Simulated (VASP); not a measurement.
# MoS2 in VASP: single point with PBEsol+D3(BJ)

Aim: the single point of MoS2 with PBEsol+D3(BJ).

Everything below comes from runs of VASP 6.6.1. Logs are shortened: lines on timing, memory, paths and dates and some standing lists are left out, and cuts for length are marked.

### Step 1. The cell of the first run

The cell holds a slab with vacuum, 3 atoms: a = 3.117 Å, b = 3.117 Å, c = 27.532 Å, α = 90.00°, β = 90.00°, γ = 120.00°.

### Step 2. Single point, PBEsol+D3(BJ)

File INCAR:

```
  PREC = Accurate
  ENCUT = 400
  EDIFF = 1E-6
  ISMEAR = 0
  SIGMA = 0.04
  LREAL = F
  LASPH = T
  NELM = 120
  ALGO = Normal
  ISIF = 2
  LWAVE = F
  LCHARG = T
  LDIPOL = T
  IDIPOL = 3
  DIPOL = 0.5 0.5 0.683
  GGA = PS
  IVDW = 12
  LELF = T
  LVHAR = T
  LVACPOTAV = T
  NBANDS = 20
  GGA_COMPAT = F
  NELMDL = -8
```

File KPOINTS:

```
regular mesh
0
Gamma
  18 18 1
```

File POSCAR:

```
MoS2
1.0
    3.1168847833      0.0000000000      0.0000000000
   -1.5584423917      2.6993014030      0.0000000000
    0.0000000000      0.0000000000     27.5315292639
S Mo
2 1
Direct
    0.3333333333      0.6666666667      0.6257136606
    0.3333333333      0.6666666667      0.7405643218
    1.0000000000      0.0000000000      0.6838657750
```

Potentials or basis: VASP PAW PBE potentials, release 64 (S, Mo_sv).

Launch:

```bash
$ cat potpaw_PBE.64/S/POTCAR potpaw_PBE.64/Mo_sv/POTCAR > POTCAR
$ mpirun -np 1 vasp_std > vasp.out
```

OUTCAR:

```text
PREC = Accurate
   ENCUT = 400
   EDIFF = 1E-6
   ISMEAR = 0
   LREAL = F
   LASPH = T
   NELM = 120
   ISIF = 2
   GGA = PS
   IVDW = 12
   NELMDL = -8
 IVDW          = 12

 ion  position               nearest neighbor table
   1  0.333  0.667  0.626-   3 2.41   3 2.41   3 2.41
   2  0.333  0.667  0.741-   3 2.38   3 2.38   3 2.38
   3  0.000  0.000  0.684-   2 2.38   2 2.38   2 2.38   1 2.41   1 2.41   1 2.41

  LATTYP: Found a hexagonal cell.
 ALAT       =     3.1168847833
 C/A-ratio  =     8.8330275830

  Lattice vectors:

 A1 = (   3.1168847833,   0.0000000000,   0.0000000000)
 A2 = (  -1.5584423917,   2.6993014030,   0.0000000000)
 A3 = (   0.0000000000,   0.0000000000,  27.5315292639)

Analysis of symmetry for initial positions (statically):
=====================================================================
 Subroutine PRICEL returns:
 Original cell was already a primitive cell.

 Routine SETGRP: Setting up the symmetry group for a
 hexagonal supercell.

 Subroutine GETGRP returns: Found  6 space group operations
 (whereof  6 operations were pure point group operations)
 out of a pool of 24 trial point group operations.

The static configuration has the point symmetry C_3v.

Analysis of symmetry for dynamics (positions and initial velocities):
=====================================================================
 Subroutine PRICEL returns:
 Original cell was already a primitive cell.

 Routine SETGRP: Setting up the symmetry group for a
 hexagonal supercell.

 Subroutine GETGRP returns: Found  6 space group operations
 (whereof  6 operations were pure point group operations)
 out of a pool of 24 trial point group operations.

The dynamic configuration has the point symmetry C_3v.

 Subroutine INISYM returns: Found  6 space group operations
 (whereof  6 operations are pure point group operations),
 and found     1 'primitive' translations

----------------------------------------------------------------------------------------

                                     Primitive cell

  volume of cell :     231.6341

  direct lattice vectors                    reciprocal lattice vectors
     3.116884783  0.000000000  0.000000000     0.320833162  0.185233112  0.000000000
    -1.558442392  2.699301403  0.000000000     0.000000000  0.370466225  0.000000000
     0.000000000  0.000000000 27.531529264     0.000000000  0.000000000  0.036321993

  length of vectors
     3.116884783  3.116884783 27.531529264     0.370466225  0.370466225  0.036321993

  position of ions in fractional coordinates (direct lattice)
     0.333333333  0.666666667  0.625713661
     0.333333333  0.666666667  0.740564322
     0.000000000  0.000000000  0.683865775

  ion indices of the primitive-cell ions
   primitive index   ion index
                 1           1
                 2           2
                 3           3

----------------------------------------------------------------------------------------

 KPOINTS: regular mesh

Automatic generation of k-mesh.
 Grid dimensions read from file:
 generate k-points for:   18   18    1

 Generating k-lattice:

  Cartesian coordinates                     Fractional coordinates (reciprocal lattice)
     0.017824065  0.010290728  0.000000000     0.055555556  0.000000000  0.000000000
     0.000000000  0.020581457  0.000000000     0.000000000  0.055555556  0.000000000
     0.000000000  0.000000000  0.036321993     0.000000000  0.000000000  1.000000000

  Length of vectors
     0.020581457  0.020581457  0.036321993

  Shift w.r.t. Gamma in fractional coordinates (k-lattice)
     0.000000000  0.000000000  0.000000000

 Subroutine IBZKPT returns following result:
 ===========================================

 Found     37 irreducible k-points:

 Following reciprocal coordinates:
            Coordinates               Weight
  0.000000  0.000000  0.000000      1.000000
  0.055556 -0.000000  0.000000      6.000000
  0.111111 -0.000000  0.000000      6.000000
  0.166667 -0.000000  0.000000      6.000000
  0.222222 -0.000000  0.000000      6.000000
  0.277778 -0.000000  0.000000      6.000000
[... 16 lines left out ...]
  0.333333  0.111111  0.000000     12.000000
  0.388889  0.111111  0.000000     12.000000
 [... further k-points ...]
   k-points           NKPTS =     37   k-points in BZ     NKDIM =     37   number of bands    NBANDS=     20
   number of dos      NEDOS =    301   number of ions     NIONS =      3
   total plane-waves  NPLWV =  72000
   dimension x,y,z NGX =    20 NGY =   20 NGZ =  180
   dimension x,y,z NGXF=    40 NGYF=   40 NGZF=  360
   ions per type =               2   1
   NGX,Y,Z   is equivalent  to a cutoff of  10.67, 10.67, 10.87 a.u.
   NGXF,Y,Z  is equivalent  to a cutoff of  21.33, 21.33, 21.74 a.u.
 SYSTEM =  unknown system
   PREC   = accura    normal or accurate (medium, high low for compatibility)
   ISTART =      0    job   : 0-new  1-cont  2-samecut
   ICHARG =      2    charge: 1-file 2-atom 10-const
   ISPIN  =      1    spin polarized calculation?
   LNONCOLLINEAR =      F non collinear calculations
   LSORBIT =      F    spin-orbit coupling
   LASPH  =      T    aspherical Exc in radial PAW
   ENCUT  =  400.0 eV  29.40 Ry    5.42 a.u.   5.08  5.08 44.90*2*pi/ulx,y,z
   NELM   =    120;   NELMIN=  2; NELMDL= -8     # of ELM steps
   EDIFF  = 0.1E-05   stopping-criterion for ELM
   LREAL  =      F    real-space projection
   EDIFFG = 0.1E-04   stopping-criterion for IOM
   NSW    =      0    number of steps for IOM
   IBRION =     -1    ionic relax: 0-MD 1-quasi-New 2-CG
   NFREE  =      0    steps in history (QN), initial steepest desc. (CG)
   ISIF   =      2    stress and relaxation
   ISYM   =      2    0-nonsym 1-usesym 2-fastsym
   POTIM  = 0.5000    time-step for ionic-motion
   TEBEG  =    0.0;   TEEND  =   0.0 temperature during run
   PSTRESS=    0.0 pullay stress
   NELECT =      26.0000    total number of electrons
   NUPDOWN=      -1.0000    fix difference up-down
   EMIN   =  10.00;   EMAX   =-10.00  energy-range for DOS
   EFERMI =   0.00;   METHOD = LEGACY
   ISMEAR =     0;   SIGMA  =   0.04  broadening in eV -4-tet -1-fermi 0-gaus
   EFERMI_NEDOS =   21; number of points for ismear=-14 and -15
   IALGO  =     38    algorithm
   IMIX   =      4    mixing-type and parameters
     AMIX     =   0.40;   BMIX     =  1.00
     AMIX_MAG =   1.60;   BMIX_MAG =  1.00
  volume/ion in A,a.u.               =      77.21       521.05
  Fermi-wavevector in a.u.,A,eV,Ry     =   0.789705  1.492327  8.485065  0.623635
  Thomas-Fermi vector in A             =   1.894901
   LORBIT       =      0    0 simple, 1 ext, 2 COOP (PROOUT), +10 PAW based schemes
   GGA     = PS    functional components
   LHFCALC =     F    Hartree Fock is set to
   AEXX    =    0.0000 exact exchange contribution
   IVDW    =    12    specifies the selected vdW correction
   LEPSILON=     F    determine dielectric tensor
   LRPA    =     F    only Hartree local field effects (RPA)
 non-spin polarized calculation
 Gauss-broadening in eV      SIGMA  =   0.04
  energy-cutoff  :      400.00
  volume of cell :      231.63
 maximum number of plane-waves:      4243
   NGX = 11   NGY = 11   NGZ = 89

 dipolmoment           0.000000      0.000000     -0.000907 electrons x Angstroem

 number of electron      26.0000003 magnetization

 dipolmoment           0.000000      0.000000      0.001373 electrons x Angstroem

 Free energy of the ion-electron system (eV)
  ---------------------------------------------------
  ext. energy  EPLUGINS =         0.00000000
  ---------------------------------------------------
  free energy    TOTEN  =       -23.40729416 eV

  energy without entropy =      -23.40729416  energy(sigma->0) =      -23.40729416

 E-fermi :  -2.6523     XC(G=0):  -2.8650

 val. band max:       -2.9571900748   @ k =   0.3333   0.3333   0.0000
 cond. band min:      -1.1050162512   @ k =   0.1667   0.1667   0.0000
 fundamental gap:      1.8521738236
 Fermi energy:        -2.6522719786

 k-point     1 :       0.0000    0.0000    0.0000
  band No.  band energies     occupation
      1     -63.6584      2.00000
      2     -37.8854      2.00000
      3     -37.5867      2.00000
      4     -37.5867      2.00000
      5     -17.2252      2.00000
      6     -15.9250      2.00000
[... 12 lines left out ...]
     19       2.6297      0.00000
     20       3.0184      0.00000

 k-point     2 :       0.0556   -0.0000    0.0000
  band No.  band energies     occupation
      1     -63.6570      2.00000
      2     -37.8827      2.00000
      3     -37.6010      2.00000
      4     -37.5899      2.00000
      5     -17.1749      2.00000
      6     -15.9030      2.00000
[... 12 lines left out ...]
     19       2.6937      0.00000
     20       3.0887      0.00000

 k-point     3 :       0.1111   -0.0000    0.0000
  band No.  band energies     occupation
      1     -63.6526      2.00000
      2     -37.8746      2.00000
      3     -37.6423      2.00000
      4     -37.5993      2.00000
      5     -17.0270      2.00000
      6     -15.8387      2.00000
[... 12 lines left out ...]
     19       2.8830      0.00000
     20       3.2864      0.00000

 k-point     4 :       0.1667   -0.0000    0.0000
  band No.  band energies     occupation
      1     -63.6460      2.00000
      2     -37.8621      2.00000
      3     -37.7050      2.00000
      4     -37.6136      2.00000
      5     -16.7914      2.00000
      6     -15.7363      2.00000
[... 429 lines left out ...]
 k-point    23 :       0.3333    0.1111    0.0000
  band No.  band energies     occupation
      1     -63.6127      2.00000
      2     -37.9857      2.00000
      3     -37.7989      2.00000
      4     -37.7119      2.00000
      5     -15.3579      2.00000
      6     -15.1165      2.00000
[... 12 lines left out ...]
     19       5.1851      0.00000
     20       5.2584      0.00000

 k-point    24 :       0.3889    0.1111    0.0000
  band No.  band energies     occupation
      1     -63.6086      2.00000
      2     -38.0193      2.00000
      3     -37.7911      2.00000
      4     -37.7237      2.00000
      5     -15.1418      2.00000
      6     -15.0170      2.00000
[... 12 lines left out ...]
     19       5.5425      0.00000
     20       5.6842      0.00000

 [... further k-points ...]

------------------------ aborting loop because EDIFF is reached ----------------------------------------

 Edisp (eV)   -0.74796

 E8    (eV) :    -0.4905

  FORCE on cell =-STRESS in cart. coord.  units (eV):
  Direction    XX          YY          ZZ          XY          YZ          ZX
  --------------------------------------------------------------------------------------
  -------------------------------------------------------------------------------------
  Total      -0.43612    -0.43612    -1.12992     0.00000     0.00000     0.00000
  in kB      -3.01658    -3.01658    -7.81547     0.00000     0.00000     0.00000
  external pressure =       -4.62 kB  Pullay stress =        0.00 kB

 VOLUME and BASIS-vectors are now :
 -----------------------------------------------------------------------------
  energy-cutoff  :      400.00
  volume of cell :      231.63
      direct lattice vectors                 reciprocal lattice vectors
     3.116884783  0.000000000  0.000000000     0.320833162  0.185233112  0.000000000
    -1.558442392  2.699301403  0.000000000     0.000000000  0.370466225  0.000000000
     0.000000000  0.000000000 27.531529264     0.000000000  0.000000000  0.036321993

 POSITION                                       TOTAL-FORCE (eV/Angst)
 -----------------------------------------------------------------------------------
     -0.00000      1.79953     17.22685        -0.000000     -0.000000      0.625402
     -0.00000      1.79953     20.38887        -0.000000      0.000000     -0.007694
      0.00000      0.00000     18.82787         0.000000      0.000000     -0.617708
 -----------------------------------------------------------------------------------
    total drift:                               -0.000000     -0.000000     -0.001094

  FREE ENERGIE OF THE ION-ELECTRON SYSTEM (eV)
  ---------------------------------------------------
  free  energy   TOTEN  =       -24.1552540357 eV

  energy  without entropy=      -24.1552540357  energy(sigma->0) =      -24.15525404

 vacuum level on the upper side and lower side of the slab         2.938         2.908
```

It took 2.4 min on 1 thread of Intel Xeon (Emerald Rapids), shared host; peak memory 0.32 GiB.

What came out:

| Item | Value |
| --- | --- |
| Free energy | -24.1553 eV |
| Largest force | 0.625 eV/Å |
| Band gap on the k mesh | 1.85 eV (least direct gap 1.93 eV) |
| Dispersion energy per atom | -0.249 eV |

Forces on the atoms (eV/Å):
```
S    0.000  0.000  0.625
S    0.000  0.000 -0.008
Mo   0.000  0.000 -0.618
```

Levels at points of the mesh, in eV from the valence-band top:
| k point | band 11 | band 12 | band 13 | band 14 | band 15 | band 16 |
| --- | --- | --- | --- | --- | --- | --- |
| (0.00, 0.00, 0.00) | -1.35 | -1.35 | -0.24 | 2.91 | 2.91 | 3.17 |
| (0.50, 0.00, 0.00) | -2.06 | -0.79 | -0.70 | 2.50 | 2.95 | 3.92 |

Caveat: the PAW data sets were made with another functional, which shifts forces and pressure a little.
